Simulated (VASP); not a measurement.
# Fe (P6_3/mmc) in VASP: further runs, part 2 of 2

VASP 6.6.1. The steps go on from the part before.

## 4. Single point, r2SCAN, collinear spin, ferrimagnetic start (13.14 Å³/atom)

This run uses another cell than the first one, of 13.14 Å³/atom.

The input, POSCAR:

```
Fe
1.0
    2.6044563849      0.0000000000      0.0000000000
   -1.3022281925      2.2555253924      0.0000000000
    0.0000000000      0.0000000000      8.9454793889
Fe
4
Direct
    1.0000000000      0.0000000000      0.0000000000
    1.0000000000      1.0000000000      0.5000000000
    0.3333333333      0.6666666667      0.2500000000
    0.6666666667      0.3333333333      0.7500000000
```

The input, INCAR.step1:

```
PREC = Accurate ; ENCUT = 520
ISMEAR = -1 ; SIGMA = 0.05
LREAL = F ; LASPH = T
NELM = 150 ; ISPIN = 2
MAGMOM = 2.551 2.551 -2.76 -2.76 ; LMAXMIX = 4
NBANDS = 28 ; GGA = PE
ALGO = Normal ; EDIFF = 1E-4
LWAVE = T ; LCHARG = F
```

The input, INCAR.step2:

```
PREC = Accurate ; ENCUT = 520
EDIFF = 1E-7 ; ISMEAR = -1
SIGMA = 0.05 ; LREAL = F
LASPH = T ; NELM = 150
ALGO = Normal ; ISIF = 2
LWAVE = F ; LCHARG = F
ISPIN = 2 ; MAGMOM = 2.551 2.551 -2.76 -2.76
LORBIT = 11 ; LMAXMIX = 4
METAGGA = R2SCAN ; LMIXTAU = T
NBANDS = 28 ; ISTART = 1
```

The input, KPOINTS:

```
regular mesh
0
Gamma
  16 16 4
```

Potentials or basis: VASP PAW PBE potentials, release 64 (Fe).

Started as:

```
$ cat potpaw_PBE.64/Fe/POTCAR > POTCAR
$ cp INCAR.step1 INCAR
$ mpirun -np 1 vasp_std > vasp.out
$ cp INCAR.step2 INCAR
$ mpirun -np 1 vasp_std > vasp.out
```

OUTCAR:

```text
PREC = Accurate
   ENCUT = 520
   EDIFF = 1E-7
   ISMEAR = -1
   LREAL = F
   LASPH = T
   NELM = 150
   ISIF = 2
   ISPIN = 2
   LORBIT = 11
   METAGGA = R2SCAN
   ISTART = 1

 ion  position               nearest neighbor table
   1  0.000  0.000  0.000-   3 2.69   4 2.69   4 2.69   3 2.69   4 2.69   3 2.69
   2  0.000  0.000  0.500-   3 2.69   4 2.69   4 2.69   3 2.69   4 2.69   3 2.69
   3  0.333  0.667  0.250-   1 2.69   2 2.69   1 2.69   2 2.69   1 2.69   2 2.69
   4  0.667  0.333  0.750-   1 2.69   2 2.69   1 2.69   2 2.69   1 2.69   2 2.69

  LATTYP: Found a hexagonal cell.
 ALAT       =     2.6044563849
 C/A-ratio  =     3.4346819708

  Lattice vectors:

 A1 = (   2.6044563849,   0.0000000000,   0.0000000000)
 A2 = (  -1.3022281925,   2.2555253924,   0.0000000000)
 A3 = (   0.0000000000,   0.0000000000,   8.9454793889)

Analysis of symmetry for initial positions (statically):
=====================================================================
[... 1697 lines left out ...]

  FORCE on cell =-STRESS in cart. coord.  units (eV):
  Direction    XX          YY          ZZ          XY          YZ          ZX
  --------------------------------------------------------------------------------------
  -------------------------------------------------------------------------------------
  Total       -4.5250081     -4.5250081     -2.6977082      0.0000000      0.0000000      0.0000000
  in kB     -137.9626446   -137.9626446    -82.2502318      0.0000000      0.0000000      0.0000000
  external PRESSURE =    -119.3918403 kB  Pullay stress =       0.0000000 kB

 VOLUME and BASIS-vectors are now :
 -----------------------------------------------------------------------------
  energy-cutoff  :      520.00
  volume of cell :       52.55
      direct lattice vectors                 reciprocal lattice vectors
     2.604456385  0.000000000  0.000000000     0.383957284  0.221677841  0.000000000
    -1.302228193  2.255525392  0.000000000     0.000000000  0.443355683  0.000000000
     0.000000000  0.000000000  8.945479389     0.000000000  0.000000000  0.111788307

 POSITION                                       TOTAL-FORCE (eV/Angst)
 -----------------------------------------------------------------------------------
      0.00000      0.00000      0.00000         0.000000      0.000000     -0.000000
      0.00000      0.00000      4.47274         0.000000      0.000000     -0.000000
     -0.00000      1.50368      2.23637         0.000000      0.000000     -0.000000
      1.30223      0.75184      6.70911        -0.000000      0.000000      0.000000
 -----------------------------------------------------------------------------------
    total drift:                                0.000000     -0.000000      0.000000

  FREE ENERGIE OF THE ION-ELECTRON SYSTEM (eV)
  ---------------------------------------------------
  free  energy   TOTEN  =       -55.6153397094 eV

  energy  without entropy=      -55.5742935860  energy(sigma->0) =      -55.59481665

 total charge

# of ion       s       p       d       tot
------------------------------------------
    1        0.459   0.490   6.055   7.004
    2        0.459   0.490   6.055   7.004
    3        0.458   0.493   6.045   6.996
    4        0.458   0.493   6.045   6.996
--------------------------------------------------
tot          1.835   1.965  24.199  27.999

 magnetization (x)

# of ion       s       p       d       tot
------------------------------------------
    1        0.019   0.005   2.880   2.904
    2        0.019   0.005   2.880   2.904
    3       -0.018  -0.020  -2.933  -2.972
    4       -0.018  -0.020  -2.933  -2.972
--------------------------------------------------
tot          0.001  -0.031  -0.106  -0.136
```

OSZICAR.step1:

```text
N       E                     dE             d eps       ncg     rms          rms(c)
DAV:   1     0.220994645535E+03    0.22099E+03   -0.13281E+04 10272   0.140E+03
DAV:   2    -0.244786765654E+02   -0.24547E+03   -0.22770E+03 10080   0.296E+02
DAV:   3    -0.369219094776E+02   -0.12443E+02   -0.11008E+02 10888   0.942E+01
DAV:   4    -0.370856560051E+02   -0.16375E+00   -0.16310E+00 11120   0.118E+01
DAV:   5    -0.370871138917E+02   -0.14579E-02   -0.14577E-02 11200   0.888E-01    0.205E+01
DAV:   6    -0.325023261616E+02    0.45848E+01   -0.39307E+01 10952   0.872E+01    0.167E+01
DAV:   7    -0.316205952922E+02    0.88173E+00   -0.43850E+00 11088   0.294E+01    0.519E+00
DAV:   8    -0.318605885984E+02   -0.23999E+00   -0.64290E-01 13384   0.140E+01    0.728E+00
DAV:   9    -0.317652374881E+02    0.95351E-01   -0.12013E+00 13432   0.200E+01    0.552E+00
DAV:  10    -0.316057041576E+02    0.15953E+00   -0.19498E-01 13152   0.911E+00    0.942E-01
DAV:  11    -0.316077385669E+02   -0.20344E-02   -0.14234E-02 14316   0.137E+00    0.482E-01
DAV:  12    -0.316084007346E+02   -0.66217E-03   -0.16347E-03 15760   0.487E-01    0.256E-01
DAV:  13    -0.316084713133E+02   -0.70579E-04   -0.45922E-04  9808   0.296E-01
   1 F= -.31608471E+02 E0= -.31578873E+02  d E =-.591968E-01  mag=    -0.3280
```

Wall time 22 min (1 thread of Intel Xeon Platinum 8375C at 2.90GHz (Ice Lake), shared host); peak memory 0.32 GiB.

What came out:

| Property | Result |
| --- | --- |
| Free energy | -55.6153 eV |
| Pressure | -11.9 GPa |
| Net moment | -0.16 μB per cell |
| Site moments | Fe +2.90, -2.97 (each value once) μB |
| Valence electrons inside the program's atomic spheres | Fe 7.00 |

Stress tensor (GPa, compression positive):
```
-13.80   0.00   0.00
  0.00 -13.80   0.00
  0.00   0.00  -8.23
```

Levels at points of the mesh, in eV from the Fermi level:
Spin up:
| k point | band 12 | band 13 | band 14 | band 15 | band 16 | band 17 | band 18 | band 19 | band 20 | band 21 |
| --- | --- | --- | --- | --- | --- | --- | --- | --- | --- | --- |
| (0.00, 0.00, 0.00) | -2.54 | -2.54 | -1.76 | -1.15 | -0.92 | 0.38 | 0.38 | 0.47 | 0.47 | 1.78 |
| (0.50, 0.00, 0.00) | -1.54 | -1.54 | -0.95 | -0.08 | 0.41 | 1.12 | 1.30 | 1.36 | 1.58 | 1.75 |
| (0.00, 0.00, 0.50) | -2.55 | -2.55 | -2.55 | -0.92 | -0.92 | 0.43 | 0.43 | 0.43 | 0.43 | 1.83 |
| (0.50, 0.00, 0.50) | -1.54 | -1.32 | -1.32 | 0.05 | 0.05 | 1.01 | 1.01 | 1.44 | 1.44 | 2.50 |
Spin down:
```
           k point  band 12  band 13  band 14  band 15  band 16  band 17  band 18  band 19  band 20  band 21
(0.00, 0.00, 0.00)    -2.60    -2.60    -1.81    -1.19    -0.95     0.40     0.40     0.49     0.49     1.86
(0.50, 0.00, 0.00)    -1.62    -0.94    -0.94    -0.11     0.16     0.75     1.21     1.31     1.58     2.23
(0.00, 0.00, 0.50)    -2.64    -2.64    -2.64    -0.96    -0.96     0.45     0.45     0.45     0.45     1.86
(0.50, 0.00, 0.50)    -1.62    -0.98    -0.98    -0.37    -0.37     1.27     1.27     1.45     1.45     2.54
```

Caveat: the stress differs along the axes, from -14 to -8 GPa; the PAW data sets were made with another functional, which shifts forces and pressure a little.

## 5. Overview

```csv
cell,gap on the mesh (eV),pressure (GPa),moment (μB)
"a = 2.541, b = 2.541, c = 8.727 Å, angles 90.0, 90.0, 120.0°, 4 atoms",none,-4.7,0.31
"a = 2.573, b = 2.573, c = 8.838 Å, angles 90.0, 90.0, 120.0°, 4 atoms",none,-8.6,0.20
"a = 2.604, b = 2.604, c = 8.945 Å, angles 90.0, 90.0, 120.0°, 4 atoms",none,-11.9,0.16
```

Alike in all rows: task single point; level r2SCAN; potentials or basis VASP PAW PBE potentials, release 64 (Fe); spin collinear, ferrimagnetic start; k mesh 16 × 16 × 4; cutoff (eV) 520; smearing fermi-dirac 0.05 eV.

Caveats: the PAW data sets were made with another functional, which shifts forces and pressure a little; the cell stands under tension (at least some runs); the stress differs along the axes, from -14 to -8 GPa (at least some runs).

Total energies depend on the potentials used, so only differences within one code and one set of settings carry meaning.
